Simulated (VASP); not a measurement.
# K (Im-3m) in VASP: settings compared

Aim: see how the results for K move with the level of theory and the settings. Levels: PBEsol, LDA. Tasks: single point.

All numbers are computed with VASP 6.6.1; they aren't measurements. Logs are shortened: lines on timing, memory, paths and dates and some standing lists are left out, and cuts for length are marked.

## 1. The cell of the first run

The structure is cubic, space group Im-3m (No. 229). Conventional cell: a = 5.225 Å, b = 5.225 Å, c = 5.225 Å, α = 90.00°, β = 90.00°, γ = 90.00°.

## 2. Single point, PBEsol

INCAR

```
ALGO = Normal ; EDIFF = 1E-6
ENCUT = 500 ; GGA = PS
GGA_COMPAT = False ; ISIF = 2
ISMEAR = -1 ; LASPH = True
LCHARG = True ; LELF = True
LREAL = False ; LVHAR = True
LWAVE = False ; NBANDS = 10
NELM = 120 ; PREC = Accurate
SIGMA = 0.1
```

KPOINTS

```
k-points
0
Gamma
  9 9 9
```

POSCAR

```
K
1.0
   -2.6125000000      2.6125000000      2.6125000000
    2.6125000000     -2.6125000000      2.6125000000
    2.6125000000      2.6125000000     -2.6125000000
K
1
Direct
    0.0000000000      0.0000000000      0.0000000000
```

Potentials or basis: VASP PAW PBE potentials, release 64 (K_sv).

The run is started by

```sh
$ cat potpaw_PBE.64/K_sv/POTCAR > POTCAR
$ mpirun -np 1 vasp_std > vasp.out
```

OUTCAR:

```text
EDIFF = 1E-6
   ENCUT = 500
   GGA = PS
   ISIF = 2
   ISMEAR = -1
   LASPH = True
   LREAL = False
   NELM = 120
   PREC = Accurate

 ion  position               nearest neighbor table
   1  0.000  0.000  0.000-

  LATTYP: Found a body centered cubic cell.
 ALAT       =     5.2250000000

  Lattice vectors:

 A1 = (  -2.6125000000,   2.6125000000,   2.6125000000)
 A2 = (   2.6125000000,  -2.6125000000,   2.6125000000)
 A3 = (   2.6125000000,   2.6125000000,  -2.6125000000)

Analysis of symmetry for initial positions (statically):
=====================================================================
 Subroutine PRICEL returns:
 Original cell was already a primitive cell.

 Routine SETGRP: Setting up the symmetry group for a
 body centered cubic supercell.

 Subroutine GETGRP returns: Found 48 space group operations
 (whereof 48 operations were pure point group operations)
 out of a pool of 48 trial point group operations.

The static configuration has the point symmetry O_h .

Analysis of symmetry for dynamics (positions and initial velocities):
=====================================================================
 Subroutine PRICEL returns:
 Original cell was already a primitive cell.

 Routine SETGRP: Setting up the symmetry group for a
 body centered cubic supercell.

 Subroutine GETGRP returns: Found 48 space group operations
 (whereof 48 operations were pure point group operations)
 out of a pool of 48 trial point group operations.

The dynamic configuration has the point symmetry O_h .

 Subroutine INISYM returns: Found 48 space group operations
 (whereof 48 operations are pure point group operations),
 and found     1 'primitive' translations

----------------------------------------------------------------------------------------

                                     Primitive cell

  volume of cell :      71.3229

  direct lattice vectors                    reciprocal lattice vectors
    -2.612500000  2.612500000  2.612500000     0.000000000  0.191387560  0.191387560
     2.612500000 -2.612500000  2.612500000     0.191387560  0.000000000  0.191387560
     2.612500000  2.612500000 -2.612500000     0.191387560  0.191387560  0.000000000

  length of vectors
     4.524982735  4.524982735  4.524982735     0.270662883  0.270662883  0.270662883

  position of ions in fractional coordinates (direct lattice)
     0.000000000  0.000000000  0.000000000

  ion indices of the primitive-cell ions
   primitive index   ion index
                 1           1

----------------------------------------------------------------------------------------

 KPOINTS: k-points

Automatic generation of k-mesh.
 Grid dimensions read from file:
 generate k-points for:    9    9    9

 Generating k-lattice:

  Cartesian coordinates                     Fractional coordinates (reciprocal lattice)
     0.000000000  0.021265284  0.021265284     0.111111111  0.000000000  0.000000000
     0.021265284  0.000000000  0.021265284     0.000000000  0.111111111  0.000000000
     0.021265284  0.021265284  0.000000000     0.000000000  0.000000000  0.111111111

  Length of vectors
     0.030073654  0.030073654  0.030073654

  Shift w.r.t. Gamma in fractional coordinates (k-lattice)
     0.000000000  0.000000000  0.000000000

 Subroutine IBZKPT returns following result:
 ===========================================

 Found     35 irreducible k-points:

 Following reciprocal coordinates:
            Coordinates               Weight
  0.000000  0.000000  0.000000      1.000000
  0.111111  0.000000  0.000000     12.000000
  0.222222  0.000000  0.000000     12.000000
  0.333333  0.000000  0.000000     12.000000
  0.444444  0.000000  0.000000     12.000000
  0.111111  0.111111  0.000000     24.000000
[... 16 lines left out ...]
 -0.333333  0.444444  0.111111     48.000000
 -0.444444 -0.444444  0.111111     24.000000
 [... further k-points ...]
   k-points           NKPTS =     35   k-points in BZ     NKDIM =     35   number of bands    NBANDS=     10
   number of dos      NEDOS =    301   number of ions     NIONS =      1
   total plane-waves  NPLWV =  46656
   dimension x,y,z NGX =    36 NGY =   36 NGZ =   36
   dimension x,y,z NGXF=    72 NGYF=   72 NGZF=   72
   ions per type =               1
   NGX,Y,Z   is equivalent  to a cutoff of  13.23, 13.23, 13.23 a.u.
   NGXF,Y,Z  is equivalent  to a cutoff of  26.45, 26.45, 26.45 a.u.
 SYSTEM =  unknown system
   PREC   = accura    normal or accurate (medium, high low for compatibility)
   ISTART =      0    job   : 0-new  1-cont  2-samecut
   ICHARG =      2    charge: 1-file 2-atom 10-const
   ISPIN  =      1    spin polarized calculation?
   LNONCOLLINEAR =      F non collinear calculations
   LSORBIT =      F    spin-orbit coupling
   LASPH  =      T    aspherical Exc in radial PAW
   ENCUT  =  500.0 eV  36.75 Ry    6.06 a.u.   8.25  8.25  8.25*2*pi/ulx,y,z
   NELM   =    120;   NELMIN=  2; NELMDL= -5     # of ELM steps
   EDIFF  = 0.1E-05   stopping-criterion for ELM
   LREAL  =      F    real-space projection
   EDIFFG = 0.1E-04   stopping-criterion for IOM
   NSW    =      0    number of steps for IOM
   IBRION =     -1    ionic relax: 0-MD 1-quasi-New 2-CG
   NFREE  =      0    steps in history (QN), initial steepest desc. (CG)
   ISIF   =      2    stress and relaxation
   ISYM   =      2    0-nonsym 1-usesym 2-fastsym
   POTIM  = 0.5000    time-step for ionic-motion
   TEBEG  =    0.0;   TEEND  =   0.0 temperature during run
   PSTRESS=    0.0 pullay stress
   NELECT =       9.0000    total number of electrons
   NUPDOWN=      -1.0000    fix difference up-down
   EMIN   =  10.00;   EMAX   =-10.00  energy-range for DOS
   EFERMI =   0.00;   METHOD = LEGACY
   ISMEAR =    -1;   SIGMA  =   0.10  broadening in eV -4-tet -1-fermi 0-gaus
   EFERMI_NEDOS =   21; number of points for ismear=-14 and -15
   IALGO  =     38    algorithm
   IMIX   =      4    mixing-type and parameters
     AMIX     =   0.40;   BMIX     =  1.00
     AMIX_MAG =   1.60;   BMIX_MAG =  1.00
  volume/ion in A,a.u.               =      71.32       481.31
  Fermi-wavevector in a.u.,A,eV,Ry     =   0.821131  1.551714  9.173822  0.674257
  Thomas-Fermi vector in A             =   1.932236
   LORBIT       =      0    0 simple, 1 ext, 2 COOP (PROOUT), +10 PAW based schemes
   GGA     = PS    functional components
   LHFCALC =     F    Hartree Fock is set to
   AEXX    =    0.0000 exact exchange contribution
   IVDW    =     0    specifies the selected vdW correction
   LEPSILON=     F    determine dielectric tensor
   LRPA    =     F    only Hartree local field effects (RPA)
 non-spin polarized calculation
  energy-cutoff  :      500.00
  volume of cell :       71.32
 maximum number of plane-waves:      1865
 NGX is ok and might be reduce to    36

 number of electron       9.0000000 magnetization

 Free energy of the ion-electron system (eV)
  ---------------------------------------------------
  ext. energy  EPLUGINS =         0.00000000
  ---------------------------------------------------
  free energy    TOTEN  =        -1.14752546 eV

  energy without entropy =       -1.12447000  energy(sigma->0) =       -1.13599773

 E-fermi :  -0.0942     XC(G=0):  -5.7733

 val. band max:       -0.1639438748   @ k =  -0.3333   0.4444   0.1111
 cond. band min:      -0.0547921645   @ k =   0.4444   0.0000   0.0000
 fundamental gap:      0.1091517103
 Fermi energy:        -0.0942207285

 k-point     1 :       0.0000    0.0000    0.0000
  band No.  band energies     occupation
      1     -32.0743      2.00000
      2     -15.5818      2.00000
      3     -15.5818      2.00000
      4     -15.5818      2.00000
      5      -2.3032      2.00000
      6       4.2251      0.00000
      7       4.2251      0.00000
      8       4.2251      0.00000
      9       5.1649      0.00000
     10       5.1649      0.00000

 k-point     2 :       0.1111    0.0000    0.0000
  band No.  band energies     occupation
      1     -32.0738      2.00000
      2     -15.5909      2.00000
      3     -15.5848      2.00000
      4     -15.5818      2.00000
      5      -2.1461      2.00000
      6       3.9685      0.00000
      7       4.0296      0.00000
      8       4.3521      0.00000
      9       4.9450      0.00000
     10       5.1279      0.00000

 k-point     3 :       0.2222    0.0000    0.0000
  band No.  band energies     occupation
      1     -32.0723      2.00000
      2     -15.6137      2.00000
      3     -15.5924      2.00000
      4     -15.5817      2.00000
      5      -1.6878      2.00000
      6       3.1103      0.00000
      7       3.6361      0.00000
      8       4.7267      0.00000
      9       4.9532      0.00000
     10       5.1061      0.00000

 k-point     4 :       0.3333    0.0000    0.0000
  band No.  band energies     occupation
      1     -32.0707      2.00000
      2     -15.6394      2.00000
      3     -15.6010      2.00000
      4     -15.5817      2.00000
      5      -0.9673      1.99968
      6       2.0714      0.00000
      7       3.2892      0.00000
      8       5.0078      0.00000
      9       5.2276      0.00000
     10       5.3289      0.00000

 k-point     5 :       0.4444    0.0000    0.0000
  band No.  band energies     occupation
      1     -32.0696      2.00000
      2     -15.6560      2.00000
      3     -15.6067      2.00000
      4     -15.5817      2.00000
      5      -0.0548      0.80537
      6       1.0150      0.00003
      7       3.0977      0.00000
      8       4.8733      0.00000
      9       5.5464      0.00000
     10       6.1430      0.00000

 k-point     6 :       0.1111    0.1111    0.0000
  band No.  band energies     occupation
      1     -32.0728      2.00000
      2     -15.6066      2.00000
      3     -15.5881      2.00000
      4     -15.5839      2.00000
      5      -1.8382      2.00000
      6       3.4773      0.00000
      7       3.6478      0.00000
      8       4.5810      0.00000
      9       4.7736      0.00000
     10       5.2793      0.00000
[... 183 lines left out ...]
 k-point    21 :      -0.2222    0.3333    0.1111
  band No.  band energies     occupation
      1     -32.0704      2.00000
      2     -15.6294      2.00000
      3     -15.6047      2.00000
      4     -15.5934      2.00000
      5      -0.9637      1.99966
      6       2.5703      0.00000
      7       3.1902      0.00000
      8       4.1251      0.00000
      9       5.0618      0.00000
     10       5.5077      0.00000

 k-point    22 :      -0.4444    0.4444    0.1111
  band No.  band energies     occupation
      1     -32.0692      2.00000
      2     -15.6536      2.00000
      3     -15.6101      2.00000
      4     -15.5883      2.00000
      5       0.0771      0.30544
      6       1.1086      0.00001
      7       3.1407      0.00000
      8       4.1339      0.00000
      9       5.4734      0.00000
     10       6.1011      0.00000

 k-point    23 :      -0.3333    0.4444    0.1111
  band No.  band energies     occupation
      1     -32.0691      2.00000
      2     -15.6446      2.00000
      3     -15.6146      2.00000
      4     -15.5940      2.00000
      5      -0.1639      1.33515
      6       1.7417      0.00000
      7       2.8007      0.00000
      8       4.1961      0.00000
      9       5.0825      0.00000
     10       5.7146      0.00000

 k-point    24 :      -0.4444   -0.4444    0.1111
  band No.  band energies     occupation
      1     -32.0686      2.00000
      2     -15.6507      2.00000
      3     -15.6187      2.00000
      4     -15.5939      2.00000
      5       0.7645      0.00037
      6       0.7945      0.00028
      7       2.6637      0.00000
      8       4.1335      0.00000
      9       5.2539      0.00000
     10       5.8151      0.00000

 [... further k-points ...]

------------------------ aborting loop because EDIFF is reached ----------------------------------------

  FORCE on cell =-STRESS in cart. coord.  units (eV):
  Direction    XX          YY          ZZ          XY          YZ          ZX
  --------------------------------------------------------------------------------------
  -------------------------------------------------------------------------------------
  Total       -0.0115485     -0.0115485     -0.0115485      0.0000000     -0.0000000      0.0000000
  in kB       -0.2594220     -0.2594220     -0.2594220      0.0000000     -0.0000000      0.0000000
  external PRESSURE =      -0.2594220 kB  Pullay stress =       0.0000000 kB

 VOLUME and BASIS-vectors are now :
 -----------------------------------------------------------------------------
  energy-cutoff  :      500.00
  volume of cell :       71.32
      direct lattice vectors                 reciprocal lattice vectors
    -2.612500000  2.612500000  2.612500000     0.000000000  0.191387560  0.191387560
     2.612500000 -2.612500000  2.612500000     0.191387560  0.000000000  0.191387560
     2.612500000  2.612500000 -2.612500000     0.191387560  0.191387560  0.000000000

 POSITION                                       TOTAL-FORCE (eV/Angst)
 -----------------------------------------------------------------------------------
      0.00000      0.00000      0.00000         0.000000     -0.000000      0.000000
 -----------------------------------------------------------------------------------
    total drift:                               -0.000000      0.000000      0.000000

  FREE ENERGIE OF THE ION-ELECTRON SYSTEM (eV)
  ---------------------------------------------------
  free  energy   TOTEN  =        -1.1475254608 eV

  energy  without entropy=       -1.1244700042  energy(sigma->0) =       -1.13599773
```

Wall time 27 s (1 thread of Intel Xeon (Emerald Rapids), shared host); peak memory 0.2 GiB.

What came out:

| Property | Result |
| --- | --- |
| Free energy | -1.1475 eV |
| Pressure | 0.0 GPa |
| Band gap on the k mesh | zero (an odd number of electrons rules out a gap without spin polarisation) |

Levels at points of the mesh, in eV from the Fermi level:
```csv
k point,band 1,band 2,band 3,band 4,band 5,band 6,band 7,band 8
"(0.00, 0.00, 0.00)",-31.98,-15.49,-15.49,-15.49,-2.21,4.32,4.32,4.32
```

Caveat: the PAW data sets were made with another functional, which shifts forces and pressure a little.

(Continued in part 2 of 2.)

The gap in the log of VASP goes by the Fermi energy; the results here count the filled bands.